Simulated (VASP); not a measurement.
# Au (Im-3m) in VASP: relaxation of cell and atoms with r2SCAN

Aim: the relaxation of cell and atoms of Au with r2SCAN.

Program: VASP 6.6.1. These are calculated values, not measurements. Logs are shortened: lines on timing, memory, paths and dates and some standing lists are left out, and cuts for length are marked.

## (1) The cell of the first run

Symmetry: Im-3m, No. 229, cubic system. The conventional cell has a = 3.282 Å, b = 3.282 Å, c = 3.282 Å, α = 90.00°, β = 90.00°, γ = 90.00°. Within 3.7 Å of Au (site symmetry m-3m) lie 14 Au at 2.84 to 3.28 Å.

This isn't the form of Au at room conditions, which is fcc.

## (2) Relaxation of cell and atoms, r2SCAN

POSCAR

```
Au
1.0
   -1.6408971447      1.6408971447      1.6408971447
    1.6408971447     -1.6408971447      1.6408971447
    1.6408971447      1.6408971447     -1.6408971447
Au
1
Direct
    0.0000000000      0.0000000000      0.0000000000
```

INCAR.step1

```
PREC = Accurate
ENCUT = 550
ISMEAR = -1
SIGMA = 0.1
LREAL = False
LASPH = True
NELM = 120
GGA = PE
ALGO = Normal
EDIFF = 1E-5
LWAVE = True
LCHARG = False
GGA_COMPAT = False
IBRION = 2
ISIF = 3
EDIFFG = -0.005
NELMIN = 4
NSW = 100
```

INCAR.step2

```
PREC = Accurate
ENCUT = 550
EDIFF = 1E-7
ISMEAR = -1
SIGMA = 0.1
LREAL = False
LASPH = True
NELM = 120
ALGO = Normal
ISIF = 3
LWAVE = False
LCHARG = False
METAGGA = R2SCAN
LMIXTAU = True
IBRION = 2
NSW = 50
EDIFFG = -0.02
ISTART = 1
GGA_COMPAT = False
NELMIN = 4
```

KPOINTS

```
regular mesh
0
Gamma
  9 9 9
```

Potentials or basis: VASP PAW PBE potentials, release 64 (Au).

On the command line:

```
$ cat potpaw_PBE.64/Au/POTCAR > POTCAR
$ cp INCAR.step1 INCAR
$ mpirun -np 1 vasp_std > vasp.out
$ cp INCAR.step2 INCAR
$ mpirun -np 1 vasp_std > vasp.out
```

OUTCAR:

```text
PREC = Accurate
   ENCUT = 550
   EDIFF = 1E-7
   ISMEAR = -1
   LREAL = False
   LASPH = True
   NELM = 120
   ISIF = 3
   METAGGA = R2SCAN
   IBRION = 2
   NSW = 50
   EDIFFG = -0.02
   ISTART = 1
   NELMIN = 4

 ion  position               nearest neighbor table
   1  0.000  0.000  0.000-

  LATTYP: Found a body centered cubic cell.
 ALAT       =     3.2817942894

  Lattice vectors:

 A1 = (  -1.6408971447,   1.6408971447,   1.6408971447)
 A2 = (   1.6408971447,  -1.6408971447,   1.6408971447)
 A3 = (   1.6408971447,   1.6408971447,  -1.6408971447)

Analysis of symmetry for initial positions (statically):
=====================================================================
 Subroutine PRICEL returns:
 Original cell was already a primitive cell.

 Routine SETGRP: Setting up the symmetry group for a
 body centered cubic supercell.

 Subroutine GETGRP returns: Found 48 space group operations
 (whereof 48 operations were pure point group operations)
 out of a pool of 48 trial point group operations.

The static configuration has the point symmetry O_h .

Analysis of symmetry for dynamics (positions and initial velocities):
=====================================================================
 Subroutine PRICEL returns:
 Original cell was already a primitive cell.

 Routine SETGRP: Setting up the symmetry group for a
 body centered cubic supercell.

 Subroutine GETGRP returns: Found 48 space group operations
 (whereof 48 operations were pure point group operations)
 out of a pool of 48 trial point group operations.

The dynamic configuration has the point symmetry O_h .

 Subroutine INISYM returns: Found 48 space group operations
 (whereof 48 operations are pure point group operations),
 and found     1 'primitive' translations

----------------------------------------------------------------------------------------

                                     Primitive cell

  volume of cell :      17.6727

  direct lattice vectors                    reciprocal lattice vectors
    -1.640897145  1.640897145  1.640897145     0.000000000  0.304711360  0.304711360
     1.640897145 -1.640897145  1.640897145     0.304711360  0.000000000  0.304711360
     1.640897145  1.640897145 -1.640897145     0.304711360  0.304711360  0.000000000

  length of vectors
     2.842117225  2.842117225  2.842117225     0.430926937  0.430926937  0.430926937

  position of ions in fractional coordinates (direct lattice)
     0.000000000  0.000000000  0.000000000

  ion indices of the primitive-cell ions
   primitive index   ion index
                 1           1

----------------------------------------------------------------------------------------

 KPOINTS: regular mesh

Automatic generation of k-mesh.
 Grid dimensions read from file:
 generate k-points for:    9    9    9

 Generating k-lattice:

  Cartesian coordinates                     Fractional coordinates (reciprocal lattice)
     0.000000000  0.033856818  0.033856818     0.111111111  0.000000000  0.000000000
     0.033856818  0.000000000  0.033856818     0.000000000  0.111111111  0.000000000
     0.033856818  0.033856818  0.000000000     0.000000000  0.000000000  0.111111111

  Length of vectors
     0.047880771  0.047880771  0.047880771

  Shift w.r.t. Gamma in fractional coordinates (k-lattice)
     0.000000000  0.000000000  0.000000000

 Subroutine IBZKPT returns following result:
 ===========================================

 Found     35 irreducible k-points:

 Following reciprocal coordinates:
            Coordinates               Weight
  0.000000  0.000000  0.000000      1.000000
  0.111111  0.000000  0.000000     12.000000
  0.222222  0.000000  0.000000     12.000000
  0.333333  0.000000  0.000000     12.000000
  0.444444  0.000000  0.000000     12.000000
  0.111111  0.111111  0.000000     24.000000
[... 16 lines left out ...]
 -0.333333  0.444444  0.111111     48.000000
 -0.444444 -0.444444  0.111111     24.000000
 [... further k-points ...]
   k-points           NKPTS =     35   k-points in BZ     NKDIM =     35   number of bands    NBANDS=      9
   number of dos      NEDOS =    301   number of ions     NIONS =      1
   total plane-waves  NPLWV =  13824
   dimension x,y,z NGX =    24 NGY =   24 NGZ =   24
   dimension x,y,z NGXF=    48 NGYF=   48 NGZF=   48
   ions per type =               1
   NGX,Y,Z   is equivalent  to a cutoff of  14.04, 14.04, 14.04 a.u.
   NGXF,Y,Z  is equivalent  to a cutoff of  28.08, 28.08, 28.08 a.u.
 SYSTEM =  unknown system
   PREC   = accura    normal or accurate (medium, high low for compatibility)
   ISTART =      1    job   : 0-new  1-cont  2-samecut
   ICHARG =      0    charge: 1-file 2-atom 10-const
   ISPIN  =      1    spin polarized calculation?
   LNONCOLLINEAR =      F non collinear calculations
   LSORBIT =      F    spin-orbit coupling
   LASPH  =      T    aspherical Exc in radial PAW
   ENCUT  =  550.0 eV  40.42 Ry    6.36 a.u.   5.43  5.43  5.43*2*pi/ulx,y,z
   NELM   =    120;   NELMIN=  4; NELMDL=  0     # of ELM steps
   EDIFF  = 0.1E-06   stopping-criterion for ELM
   LREAL  =      F    real-space projection
   EDIFFG = -.2E-01   stopping-criterion for IOM
   NSW    =     50    number of steps for IOM
   IBRION =      2    ionic relax: 0-MD 1-quasi-New 2-CG
   NFREE  =      1    steps in history (QN), initial steepest desc. (CG)
   ISIF   =      3    stress and relaxation
   ISYM   =      2    0-nonsym 1-usesym 2-fastsym
   POTIM  = 0.5000    time-step for ionic-motion
   TEBEG  =    0.0;   TEEND  =   0.0 temperature during run
   PSTRESS=    0.0 pullay stress
   NELECT =      11.0000    total number of electrons
   NUPDOWN=      -1.0000    fix difference up-down
   EMIN   =  10.00;   EMAX   =-10.00  energy-range for DOS
   EFERMI =   0.00;   METHOD = LEGACY
   ISMEAR =    -1;   SIGMA  =   0.10  broadening in eV -4-tet -1-fermi 0-gaus
   EFERMI_NEDOS =   21; number of points for ismear=-14 and -15
   IALGO  =     38    algorithm
   IMIX   =      4    mixing-type and parameters
     AMIX     =   0.40;   BMIX     =  1.00
     AMIX_MAG =   1.60;   BMIX_MAG =  1.00
  volume/ion in A,a.u.               =      17.67       119.26
  Fermi-wavevector in a.u.,A,eV,Ry     =   1.397776  2.641414 26.582775  1.953779
  Thomas-Fermi vector in A             =   2.520999
   LORBIT       =      0    0 simple, 1 ext, 2 COOP (PROOUT), +10 PAW based schemes
   METAGGA = R2SCAN    functional components
   LHFCALC =     F    Hartree Fock is set to
   AEXX    =    0.0000 exact exchange contribution
   IVDW    =     0    specifies the selected vdW correction
   LEPSILON=     F    determine dielectric tensor
   LRPA    =     F    only Hartree local field effects (RPA)
 conjugate gradient relaxation of ions
 non-spin polarized calculation
  energy-cutoff  :      550.00
  volume of cell :       17.67
 maximum number of plane-waves:       531
 NGX is ok and might be reduce to    24

--------------------------------------- Ionic step        1  -------------------------------------------

 number of electron      11.0000001 magnetization

 Free energy of the ion-electron system (eV)
  ---------------------------------------------------
  ext. energy  EPLUGINS =         0.00000000
  ---------------------------------------------------
  free energy    TOTEN  =       -50.58069389 eV

  energy without entropy =      -50.56833802  energy(sigma->0) =      -50.57451596

------------------------ aborting loop because EDIFF is reached ----------------------------------------

  FORCE on cell =-STRESS in cart. coord.  units (eV):
  Direction    XX          YY          ZZ          XY          YZ          ZX
  --------------------------------------------------------------------------------------
  -------------------------------------------------------------------------------------
  Total        0.0307933      0.0307933      0.0307933      0.0000000     -0.0000000     -0.0000000
  in kB        2.7916585      2.7916585      2.7916585      0.0000000     -0.0000000     -0.0000000
  external PRESSURE =       2.7916585 kB  Pullay stress =       0.0000000 kB

 VOLUME and BASIS-vectors are now :
 -----------------------------------------------------------------------------
  energy-cutoff  :      550.00
  volume of cell :       17.67
      direct lattice vectors                 reciprocal lattice vectors
    -1.640897145  1.640897145  1.640897145     0.000000000  0.304711360  0.304711360
     1.640897145 -1.640897145  1.640897145     0.304711360  0.000000000  0.304711360
     1.640897145  1.640897145 -1.640897145     0.304711360  0.304711360  0.000000000
[... 36 lines left out ...]
 POSITION                                       TOTAL-FORCE (eV/Angst)
 -----------------------------------------------------------------------------------
      1.64333     -1.64333      1.64333         0.000000      0.000000     -0.000000
 -----------------------------------------------------------------------------------
    total drift:                                0.000000     -0.000000      0.000000

  FREE ENERGIE OF THE ION-ELECTRON SYSTEM (eV)
  ---------------------------------------------------
  free  energy   TOTEN  =       -50.5806608702 eV

  energy  without entropy=      -50.5684019027  energy(sigma->0) =      -50.57453139

--------------------------------------- Ionic step        3  -------------------------------------------

 number of electron      11.0000001 magnetization

 Free energy of the ion-electron system (eV)
  ---------------------------------------------------
  ext. energy  EPLUGINS =         0.00000000
  ---------------------------------------------------
  free energy    TOTEN  =       -50.58072033 eV

  energy without entropy =      -50.56840271  energy(sigma->0) =      -50.57456152

 E-fermi :   8.5793     XC(G=0): -13.3477

 val. band max:        8.5482161267   @ k =  -0.3333   0.4444   0.1111
 cond. band min:       8.7503125347   @ k =  -0.4444   0.4444   0.1111
 fundamental gap:      0.2020964079
 Fermi energy:         8.5793176325

 k-point     1 :       0.0000    0.0000    0.0000
  band No.  band energies     occupation
      1      -0.9487      2.00000
      2       3.7948      2.00000
      3       3.7948      2.00000
      4       3.7948      2.00000
      5       5.6580      2.00000
      6       5.6580      2.00000
      7      26.1236      0.00000
      8      26.1236      0.00000
      9      26.1236      0.00000

 k-point     2 :       0.1111    0.0000    0.0000
  band No.  band energies     occupation
      1      -0.4995      2.00000
      2       3.6607      2.00000
      3       3.8097      2.00000
      4       4.1077      2.00000
      5       5.5127      2.00000
      6       5.6676      2.00000
      7      25.7696      0.00000
      8      26.1142      0.00000
      9      26.6744      0.00000
[... 253 lines left out ...]
 k-point    24 :      -0.4444   -0.4444    0.1111
  band No.  band energies     occupation
      1       2.3360      2.00000
      2       3.3681      2.00000
      3       4.1048      2.00000
      4       5.2026      2.00000
      5       6.7502      2.00000
      6      11.3488      0.00000
      7      12.2519      0.00000
      8      18.9929      0.00000
      9      24.0378      0.00000

 [... further k-points ...]

------------------------ aborting loop because EDIFF is reached ----------------------------------------

  FORCE on cell =-STRESS in cart. coord.  units (eV):
  Direction    XX          YY          ZZ          XY          YZ          ZX
  --------------------------------------------------------------------------------------
  -------------------------------------------------------------------------------------
  Total        0.0017153      0.0017153      0.0017153      0.0000000      0.0000000      0.0000000
  in kB        0.1552365      0.1552365      0.1552365      0.0000000      0.0000000      0.0000000
  external PRESSURE =       0.1552365 kB  Pullay stress =       0.0000000 kB

 VOLUME and BASIS-vectors are now :
 -----------------------------------------------------------------------------
  energy-cutoff  :      550.00
  volume of cell :       17.70
      direct lattice vectors                 reciprocal lattice vectors
    -1.641851671  1.641851671  1.641851671     0.000000000  0.304534209  0.304534209
     1.641851671 -1.641851671  1.641851671     0.304534209  0.000000000  0.304534209
     1.641851671  1.641851671 -1.641851671     0.304534209  0.304534209  0.000000000

 POSITION                                       TOTAL-FORCE (eV/Angst)
 -----------------------------------------------------------------------------------
     -0.00000      0.00000      0.00000         0.000000      0.000000      0.000000
 -----------------------------------------------------------------------------------
    total drift:                                0.000000      0.000000     -0.000000

  FREE ENERGIE OF THE ION-ELECTRON SYSTEM (eV)
  ---------------------------------------------------
  free  energy   TOTEN  =       -50.5807203306 eV

  energy  without entropy=      -50.5684027071  energy(sigma->0) =      -50.57456152

 reached required accuracy - stopping structural energy minimisation
```

Wall time 91 s (1 thread of Intel Xeon (Emerald Rapids), shared host); peak memory 0.15 GiB.

Results:

| Item | Value |
| --- | --- |
| Free energy | -50.5807 eV |
| Relaxed volume | 17.70 Å³/atom |
| Relaxed cell | a = 2.844 Å, b = 2.844 Å, c = 2.844 Å, α = 109.47°, β = 109.47°, γ = 109.47° |
| Space group after relaxing (to 0.1 Å) | Im-3m (No. 229) |
| Energy gained by relaxing | 0.0 meV/atom |
| Ionic steps | 3 |
| Pressure after relaxing | 0.0 GPa |
| Band gap on the k mesh | zero (an odd number of electrons rules out a gap without spin polarisation) |

Final structure:
```
Au
1.0
    -1.64185    1.64185    1.64185
     1.64185   -1.64185    1.64185
     1.64185    1.64185   -1.64185
Au
1
Direct
  0.00000 0.00000 0.00000
```

Levels at points of the mesh, in eV from the Fermi level:
| k point | band 2 | band 3 | band 4 | band 5 | band 6 | band 7 | band 8 | band 9 |
| --- | --- | --- | --- | --- | --- | --- | --- | --- |
| (0.00, 0.00, 0.00) | -4.78 | -4.78 | -4.78 | -2.92 | -2.92 | 17.54 | 17.54 | 17.54 |

Caveat: the PAW data sets were made with another functional, which shifts forces and pressure a little; spin-orbit coupling is left out, which moves the levels of the heavy elements.

The gap in the log of VASP goes by the Fermi energy; the results here count the filled bands.